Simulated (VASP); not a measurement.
Ta5F2:

```
Ta F
1.0
     3.26097   -0.04169   -0.01963
    -0.04169    3.34097    0.01265
    -0.06030    0.03887   10.02800
Ta F
5 2
Direct
  0.50645 0.50768 0.16354
  0.51097 0.51703 0.83590
  0.99105 0.00611 0.00718
  0.99809 0.99281 0.32544
  0.00418 0.98337 0.67038
  0.99547 0.50977 0.49687
  0.49379 0.98324 0.50068
```

```yaml
Program: VASP 6.6.1
Task: relaxation of cell and atoms
Functional: PBE
Potentials_or_basis: VASP PAW PBE potentials, release 64 (Ta_pv, F)
Cutoff: 600 eV
k_mesh: 6 × 6 × 2
Occupations: gaussian, width 0.2 eV
Spin: no spin polarisation
```

At the start: pressure -0.1 GPa; volume 15.60 Å³/atom.

Question: How do energy, volume and symmetry change on relaxing?

Answer: Over 12 steps the energy falls by 26.6 meV/atom and the volume is 15.51 Å³/atom (-0.6 %); space group P1 (No. 1, to 0.1 Å) before, P4/mmm (No. 123, to 0.1 Å).

Step by step:
```csv
step,energy change (eV),largest force (eV/Å),pressure (GPa),volume (Å³)
1,0.0000,1.1340,-0.13,109.23
2,-0.1522,0.3975,-0.60,109.00
3,-0.1547,0.4622,-0.59,108.96
4,-0.1740,0.2176,1.08,108.00
5,-0.1741,0.2238,1.23,107.92
6,-0.1792,0.1410,-1.17,109.25
7,-0.1813,0.1495,-0.33,108.78
8,-0.1843,0.0732,-0.05,108.59
9,-0.1846,0.1057,0.05,108.52
10,-0.1855,0.0382,0.03,108.54
11,-0.1856,0.0498,0.02,108.56
12,-0.1859,0.0173,-0.05,108.59
```

Final structure:
```yaml
crystal:
  lattice:
    - [3.27471, 0.00011, 0.00100]
    - [0.00091, 3.27931, -0.00093]
    - [0.00336, -0.00224, 10.11193]
  atoms:
    - { symbol: Ta, position: [0.50093, 0.50092, 0.16596] }
    - { symbol: Ta, position: [0.50195, 0.49968, 0.83397] }
    - { symbol: Ta, position: [0.00151, 0.00044, 0.99986] }
    - { symbol: Ta, position: [0.00073, 0.00134, 0.33265] }
    - { symbol: Ta, position: [0.00336, 0.99867, 0.66760] }
    - { symbol: F, position: [0.99587, 0.49974, 0.49832] }
    - { symbol: F, position: [0.49565, 0.99920, 0.50164] }
```

The PBE cell relaxation behind this (7 atoms in its input) took 18 min (wall time) on one MPI rank of Intel Xeon 6975P-C (Granite Rapids). Launch command: `mpirun -np 1 vasp_std > vasp.out`. The host was shared, so the time is rough.
